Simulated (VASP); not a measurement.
# Rh6N in VASP: single point with PBE

Aim: the single point of Rh6N with PBE.

All numbers are computed with VASP 6.6.1; they aren't measurements. Logs are shortened: lines on timing, memory, paths and dates and some standing lists are left out, and cuts for length are marked.

**1. The cell of the first run**

The cell holds a slab with vacuum, 14 atoms: a = 5.378 Å, b = 5.378 Å, c = 23.491 Å, α = 90.00°, β = 90.00°, γ = 120.00°.

**2. Single point, PBE**

INCAR

```
SYSTEM = Rh6N
ALGO = Normal ; DIPOL = 0.5 0.5 0.467
EDIFF = 1E-6 ; ENCUT = 520
GGA = PE ; GGA_COMPAT = .FALSE.
IDIPOL = 3 ; ISIF = 2
ISMEAR = -1 ; LASPH = .TRUE.
LCHARG = .FALSE. ; LDIPOL = .TRUE.
LREAL = .FALSE. ; LWAVE = .FALSE.
NBANDS = 120 ; NELM = 120
NELMDL = -8 ; PREC = Accurate
SIGMA = 0.05
```

KPOINTS

```
k-points
0
G
  6 6 1
  0 0 0
```

POSCAR

```
Rh6N
1.0
    5.3783955991      0.0000000000      0.0000000000
   -2.6891977995      4.6578272204      0.0000000000
    0.0000000000      0.0000000000     23.4914416175
Rh N
12 2
Direct
    0.3333333333      0.1666666667      0.3405495555
    0.3333333333      0.6666666667      0.3405495555
    0.8333333333      0.1666666667      0.3405495555
    0.8333333333      0.6666666667      0.3405495555
    0.6666666667      0.3333333333      0.4340185236
    0.6666666667      0.8333333333      0.4340185236
    0.1666666667      0.3333333333      0.4340185236
    0.1666666667      0.8333333333      0.4340185236
    0.0000000000      0.5000000000      0.5274874918
    0.0000000000      0.0000000000      0.5274874918
    0.5000000000      0.5000000000      0.5274874918
    0.5000000000      0.0000000000      0.5274874918
    0.8333333333      0.1666666667      0.6390174712
    0.8333333333      0.1666666667      0.6858430351
```

Potentials or basis: VASP PAW PBE potentials, release 64 (Rh_sv_GW, N).

Started as:

```
$ cat potpaw_PBE.64/Rh_sv_GW/POTCAR potpaw_PBE.64/N/POTCAR > POTCAR
$ mpirun -np 1 vasp_std > vasp.out
```

OUTCAR:

```text
SYSTEM = Rh6N
   EDIFF = 1E-6
   ENCUT = 520
   GGA = PE
   ISIF = 2
   ISMEAR = -1
   LASPH = .TRUE.
   LREAL = .FALSE.
   NELM = 120
   NELMDL = -8
   PREC = Accurate

 ion  position               nearest neighbor table
   1  0.333  0.167  0.341-
   2  0.333  0.667  0.341-
   3  0.833  0.167  0.341-
   4  0.833  0.667  0.341-
   5  0.667  0.333  0.434-
   6  0.667  0.833  0.434-
   7  0.167  0.333  0.434-
   8  0.167  0.833  0.434-
   9  0.000  0.500  0.527-
  10  0.000  0.000  0.527-
  11  0.500  0.500  0.527-
  12  0.500  0.000  0.527-
  13  0.833  0.167  0.639-  14 1.10
  14  0.833  0.167  0.686-  13 1.10

  LATTYP: Found a hexagonal cell.
 ALAT       =     5.3783955991
 C/A-ratio  =     4.3677414918

  Lattice vectors:

 A1 = (   5.3783955991,   0.0000000000,   0.0000000000)
 A2 = (  -2.6891977995,   4.6578272204,   0.0000000000)
 A3 = (   0.0000000000,   0.0000000000,  23.4914416175)

Analysis of symmetry for initial positions (statically):
=====================================================================
 Subroutine PRICEL returns:
 Original cell was already a primitive cell.

 Routine SETGRP: Setting up the symmetry group for a
 hexagonal supercell.

 Subroutine GETGRP returns: Found  6 space group operations
 (whereof  2 operations were pure point group operations)
 out of a pool of 24 trial point group operations.

The static configuration has the point symmetry C_1h.
 The point group associated with its full space group is C_3v.

Analysis of symmetry for dynamics (positions and initial velocities):
=====================================================================
 Subroutine PRICEL returns:
 Original cell was already a primitive cell.

 Routine SETGRP: Setting up the symmetry group for a
 hexagonal supercell.

 Subroutine GETGRP returns: Found  6 space group operations
 (whereof  2 operations were pure point group operations)
 out of a pool of 24 trial point group operations.

The dynamic configuration has the point symmetry C_1h.
 The point group associated with its full space group is C_3v.

 Subroutine INISYM returns: Found  6 space group operations
 (whereof  2 operations are pure point group operations),
 and found     1 'primitive' translations
[... 116 lines left out ...]
   ISMEAR =    -1;   SIGMA  =   0.05  broadening in eV -4-tet -1-fermi 0-gaus
   EFERMI_NEDOS =   21; number of points for ismear=-14 and -15
   IALGO  =     38    algorithm
   IMIX   =      4    mixing-type and parameters
     AMIX     =   0.40;   BMIX     =  1.00
     AMIX_MAG =   1.60;   BMIX_MAG =  1.00
  volume/ion in A,a.u.               =      42.04       283.67
  Fermi-wavevector in a.u.,A,eV,Ry     =   1.168506  2.208156 18.577470  1.365406
  Thomas-Fermi vector in A             =   2.304991
   LORBIT       =      0    0 simple, 1 ext, 2 COOP (PROOUT), +10 PAW based schemes
   GGA     = PE    functional components
   LHFCALC =     F    Hartree Fock is set to
   AEXX    =    0.0000 exact exchange contribution
   IVDW    =     0    specifies the selected vdW correction
   LEPSILON=     F    determine dielectric tensor
   LRPA    =     F    only Hartree local field effects (RPA)
 non-spin polarized calculation
  energy-cutoff  :      520.00
  volume of cell :      588.50
 maximum number of plane-waves:     15876
   NGX = 21   NGY = 21   NGZ = 87

 dipolmoment           0.000000      0.000000      0.017108 electrons x Angstroem

 number of electron     214.0000010 magnetization

 dipolmoment           0.000000      0.000000     -0.043395 electrons x Angstroem

 Free energy of the ion-electron system (eV)
  ---------------------------------------------------
  ext. energy  EPLUGINS =         0.00000000
  ---------------------------------------------------
  free energy    TOTEN  =       -86.97938286 eV

  energy without entropy =      -86.78656922  energy(sigma->0) =      -86.88297604

 E-fermi :  -0.1976     XC(G=0):  -5.2503

 val. band max:       -0.2173177838   @ k =   0.3333   0.0000   0.0000
 cond. band min:      -0.1803109054   @ k =   0.3333   0.1667   0.0000
 fundamental gap:      0.0370068784
 Fermi energy:        -0.1976287860

 k-point     1 :       0.0000    0.0000    0.0000
  band No.  band energies     occupation
      1     -79.1414      2.00000
      2     -79.0693      2.00000
      3     -79.0339      2.00000
      4     -79.0339      2.00000
      5     -78.6369      2.00000
      6     -78.6181      2.00000
[... 843 lines left out ...]
    118       0.4419      0.00001
    119       0.6413      0.00000
 [bands above 119 left out]

------------------------ aborting loop because EDIFF is reached ----------------------------------------

 vacuum level on the upper side and lower side of the slab       (xc-potential included)        -0.157         0.149

  FORCE on cell =-STRESS in cart. coord.  units (eV):
  Direction    XX          YY          ZZ          XY          YZ          ZX
  --------------------------------------------------------------------------------------
  -------------------------------------------------------------------------------------
  Total       -7.8002798     -7.8002798     -4.4667431     -0.0000000      0.0000000     -0.0000000
  in kB      -21.2361105    -21.2361105    -12.1606216     -0.0000000      0.0000000     -0.0000000
  external PRESSURE =     -18.2109475 kB  Pullay stress =       0.0000000 kB

 VOLUME and BASIS-vectors are now :
 -----------------------------------------------------------------------------
  energy-cutoff  :      520.00
  volume of cell :      588.50
      direct lattice vectors                 reciprocal lattice vectors
     5.378395599  0.000000000  0.000000000     0.185929053  0.107346189  0.000000000
    -2.689197800  4.657827220  0.000000000     0.000000000  0.214692378  0.000000000
     0.000000000  0.000000000 23.491441618     0.000000000  0.000000000  0.042568694

 POSITION                                       TOTAL-FORCE (eV/Angst)
 -----------------------------------------------------------------------------------
      1.34460      0.77630      8.00000        -0.000000     -0.058312      0.287612
     -0.00000      3.10522      8.00000        -0.050500      0.029156      0.287612
      4.03380      0.77630      8.00000         0.000000      0.000000      0.316226
      2.68920      3.10522      8.00000         0.050500      0.029156      0.287612
      2.68920      1.55261     10.19572        -0.029308      0.016921     -0.056130
      1.34460      3.88152     10.19572        -0.000000     -0.033842     -0.056130
      0.00000      1.55261     10.19572         0.029308      0.016921     -0.056130
     -1.34460      3.88152     10.19572         0.000000      0.000000      0.080464
     -1.34460      2.32891     12.39144         0.000000      0.050739     -0.355385
      0.00000      0.00000     12.39144         0.043942     -0.025370     -0.355385
      1.34460      2.32891     12.39144         0.000000      0.000000     -0.390983
      2.68920      0.00000     12.39144        -0.043942     -0.025370     -0.355385
      4.03380      0.77630     15.01144         0.000000      0.000000     -2.211684
      4.03380      0.77630     16.11144         0.000000      0.000000      2.577686
 -----------------------------------------------------------------------------------
    total drift:                               -0.000011      0.000007      0.001419

  FREE ENERGIE OF THE ION-ELECTRON SYSTEM (eV)
  ---------------------------------------------------
  free  energy   TOTEN  =       -86.9793828599 eV

  energy  without entropy=      -86.7865692229  energy(sigma->0) =      -86.88297604

 vacuum level on the upper side and lower side of the slab         4.610         4.923
```

stdout:

```text
POSCAR found type information on POSCAR RhN
 POSCAR found :  2 types and      14 ions
 scaLAPACK will be used
 LDA part: xc-table for (Slater+PW92), standard interpolation
 POSCAR, INCAR and KPOINTS ok, starting setup
 FFT: planning ... GRIDC
 FFT: planning ... GRID_SOFT
 FFT: planning ... GRID
 WAVECAR not read
 entering main loop
```

Wall time 71 min (1 thread of AMD EPYC 7R13 (Zen 3), shared host); peak memory 0.8 GiB.

Results:

```
Free energy            : -86.9794 eV
Largest force          : 2.578 eV/Å
Band gap on the k mesh : zero (bands 107 and 108 overlap by 0.72 eV)
```

Forces on the atoms (eV/Å):
```
Rh   0.000 -0.058  0.288
Rh  -0.051  0.029  0.288
Rh   0.000  0.000  0.316
Rh   0.051  0.029  0.288
Rh  -0.029  0.017 -0.056
Rh   0.000 -0.034 -0.056
Rh   0.029  0.017 -0.056
Rh   0.000  0.000  0.080
Rh   0.000  0.051 -0.355
Rh   0.044 -0.025 -0.355
Rh   0.000  0.000 -0.391
Rh  -0.044 -0.025 -0.355
N    0.000  0.000 -2.212
N    0.000  0.000  2.578
```

Levels at points of the mesh, in eV from the Fermi level:
```csv
k point,band 104,band 105,band 106,band 107,band 108,band 109,band 110,band 111,band 112,band 113
"(0.00, 0.00, 0.00)",0.25,0.27,0.39,0.39,0.62,0.62,0.64,1.03,1.03,1.03
"(0.50, 0.00, 0.00)",-0.75,-0.74,-0.44,-0.43,-0.33,-0.32,-0.11,0.09,0.23,0.28
```

Caveat: the standard files for N, O and F lose accuracy on very short bonds.

The gap in the log of VASP goes by the Fermi energy; the results here count the filled bands.